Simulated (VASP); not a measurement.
# PtS2 in VASP: a series of runs, part 2 of 2

VASP 6.6.1. The steps go on from the part before.

**4. Single point, PBE+D3(BJ)**

This run uses another cell than the first one.

INCAR reads:

```
SYSTEM = PtS2
  PREC = Accurate
  ENCUT = 520
  EDIFF = 1E-7
  ISMEAR = 0
  SIGMA = 0.02
  LREAL = .FALSE.
  LASPH = .TRUE.
  NELM = 100
  ALGO = Normal
  ISIF = 2
  LWAVE = .FALSE.
  LCHARG = .FALSE.
  LDIPOL = .TRUE.
  IDIPOL = 3
  DIPOL = 0.5 0.5 0.500
  GGA = PE
  IVDW = 12
  NBANDS = 18
```

KPOINTS reads:

```
regular mesh
0
G
  9 9 1
  0 0 0
```

POSCAR reads:

```
PtS2
1.0
    3.4470000000      0.0000000000      0.0000000000
   -1.7235000000      2.9851895668      0.0000000000
    0.0000000000      0.0000000000     30.8254864268
S Pt
2 1
Direct
    0.6666666667      0.3333333333      0.4583137154
    0.3333333333      0.6666666667      0.5416862846
    0.0000000000      0.0000000000      0.5000000000
```

On the command line:

```
$ cat potpaw_PBE.64/S/POTCAR potpaw_PBE.64/Pt/POTCAR > POTCAR
$ mpirun -np 1 vasp_std > vasp.out
```

It took 2.5 min on 1 thread of Intel Xeon 8481C, shared host; peak memory 0.48 GiB.

It converged, with:

| Quantity | Value |
| --- | --- |
| Free energy | -16.2283 eV |
| Largest force | 0.117 eV/Å |
| Band gap on the k mesh | 1.85 eV (least direct gap 1.95 eV) |
| Dispersion energy per atom | -0.290 eV |

Forces in eV/Å, atoms in the order of the input:
```
S    0.000  0.000 -0.117
S    0.000  0.000  0.117
Pt   0.000  0.000  0.000
```

Levels at points of the mesh, in eV from the valence-band top:
```csv
k point,band 7,band 8,band 9,band 10,band 11,band 12,band 13,band 14,band 15,band 16
"(0.00, 0.00, 0.00)",-2.99,-1.01,-0.90,-0.10,-0.10,3.36,3.36,5.47,5.78,6.33
```

Caveat: spin-orbit coupling is left out, which moves the levels of the heavy elements.

**5. Single point, PBE+D3(BJ)**

INCAR reads:

```
SYSTEM = PtS2
  PREC = Accurate
  ENCUT = 520
  EDIFF = 1E-6
  ISMEAR = 0
  SIGMA = 0.02
  LREAL = .False.
  LASPH = .True.
  NELM = 80
  ALGO = Normal
  ISIF = 2
  LWAVE = .False.
  LCHARG = .False.
  LDIPOL = .True.
  IDIPOL = 3
  DIPOL = 0.5 0.5 0.500
  GGA = PE
  IVDW = 12
  NBANDS = 18
```

KPOINTS reads:

```
Automatic mesh
0
Gamma
  9 9 1
  0 0 0
```

POSCAR reads:

```
PtS2
1.0
    3.4940000000      0.0000000000      0.0000000000
   -1.7470000000      3.0258927608      0.0000000000
    0.0000000000      0.0000000000     30.8254864268
S Pt
2 1
Direct
    0.6666666667      0.3333333333      0.4583137154
    0.3333333333      0.6666666667      0.5416862846
    0.0000000000      0.0000000000      0.5000000000
```

Potentials or basis: VASP PAW PBE potentials, release 64 (S, Pt).

On the command line:

```
$ cat potpaw_PBE.64/S/POTCAR potpaw_PBE.64/Pt/POTCAR > POTCAR
$ mpirun -np 1 vasp_std > vasp.out
```

OUTCAR:

```text
SYSTEM = PtS2
   PREC = Accurate
   ENCUT = 520
   EDIFF = 1E-6
   ISMEAR = 0
   LREAL = .False.
   LASPH = .True.
   NELM = 80
   ISIF = 2
   GGA = PE
   IVDW = 12
 IVDW          = 12

 ion  position               nearest neighbor table
   1  0.667  0.333  0.458-   3 2.39   3 2.39   3 2.39
   2  0.333  0.667  0.542-   3 2.39   3 2.39   3 2.39
   3  0.000  0.000  0.500-   1 2.39   2 2.39   2 2.39   1 2.39   1 2.39   2 2.39

  LATTYP: Found a hexagonal cell.
 ALAT       =     3.4940000000
[... 440 lines left out ...]

  FORCE on cell =-STRESS in cart. coord.  units (eV):
  Direction    XX          YY          ZZ          XY          YZ          ZX
  --------------------------------------------------------------------------------------
  -------------------------------------------------------------------------------------
  Total       0.42079     0.42079    -0.66635     0.00000    -0.00000     0.00000
  in kB       2.06866     2.06866    -3.27588     0.00000    -0.00000     0.00000
  external pressure =        0.29 kB  Pullay stress =        0.00 kB

 VOLUME and BASIS-vectors are now :
 -----------------------------------------------------------------------------
  energy-cutoff  :      520.00
  volume of cell :      325.90
      direct lattice vectors                 reciprocal lattice vectors
     3.494000000  0.000000000  0.000000000     0.286204923  0.165240489  0.000000000
    -1.747000000  3.025892761  0.000000000     0.000000000  0.330480978  0.000000000
     0.000000000  0.000000000 30.825486427     0.000000000  0.000000000  0.032440688

 POSITION                                       TOTAL-FORCE (eV/Angst)
 -----------------------------------------------------------------------------------
      1.74700      1.00863     14.12774         0.000000      0.000000      0.249858
     -0.00000      2.01726     16.69774        -0.000000     -0.000000     -0.249858
      0.00000      0.00000     15.41274        -0.000000      0.000000      0.000000
 -----------------------------------------------------------------------------------
    total drift:                                0.000000     -0.000000      0.000000

  FREE ENERGIE OF THE ION-ELECTRON SYSTEM (eV)
  ---------------------------------------------------
  free  energy   TOTEN  =       -16.2640220418 eV

  energy  without entropy=      -16.2640220418  energy(sigma->0) =      -16.26402204

 vacuum level on the upper side and lower side of the slab         2.042         2.042
```

stdout:

```text
POSCAR found type information on POSCAR S Pt
 POSCAR found :  2 types and       3 ions
 scaLAPACK will be used
 LDA part: xc-table for (Slater+PW92), standard interpolation
 POSCAR, INCAR and KPOINTS ok, starting setup
 FFT: planning ... GRIDC
 FFT: planning ... GRID_SOFT
 FFT: planning ... GRID
 WAVECAR not read
 entering main loop
```

It took 2.4 min on 1 thread of Intel Xeon 8481C, shared host; peak memory 0.49 GiB.

What came out:

| Item | Value |
| --- | --- |
| Free energy | -16.2640 eV |
| Largest force | 0.250 eV/Å |
| Band gap on the k mesh | 1.84 eV (least direct gap 1.93 eV) |
| Dispersion energy per atom | -0.282 eV |

Forces in eV/Å, atoms in the order of the input:
```
S    0.000  0.000  0.250
S    0.000  0.000 -0.250
Pt   0.000  0.000  0.000
```

Levels at points of the mesh, in eV from the valence-band top:
```
           k point  band 7  band 8  band 9  band 10  band 11  band 12  band 13  band 14  band 15  band 16
(0.00, 0.00, 0.00)   -2.85   -0.95   -0.81    -0.12    -0.12     3.24     3.24     5.43     5.81     6.29
```

Caveat: spin-orbit coupling is left out, which moves the levels of the heavy elements.

**6. Overview**

```csv
cell,gap on the mesh (eV),largest force (eV/Å)
"a = 3.494, b = 3.494, c = 30.825 Å, angles 90.0, 90.0, 120.0°, 3 atoms, atomic positions A",1.89,0.32
"a = 3.494, b = 3.494, c = 30.825 Å, angles 90.0, 90.0, 120.0°, 3 atoms, atomic positions B",1.92,0.63
"a = 3.447, b = 3.447, c = 30.825 Å, angles 90.0, 90.0, 120.0°, 3 atoms, atomic positions C",1.85,0.12
"a = 3.494, b = 3.494, c = 30.825 Å, angles 90.0, 90.0, 120.0°, 3 atoms, atomic positions C",1.84,0.25
```

Alike in all rows: task single point; level PBE+D3(BJ); potentials or basis VASP PAW PBE potentials, release 64 (S, Pt); no spin polarisation; k mesh 9 × 9 × 1; cutoff (eV) 520; smearing gaussian 0.02 eV.

Caveats: spin-orbit coupling is left out, which moves the levels of the heavy elements.

Total energies depend on the potentials used, so only differences within one code and one set of settings carry meaning.
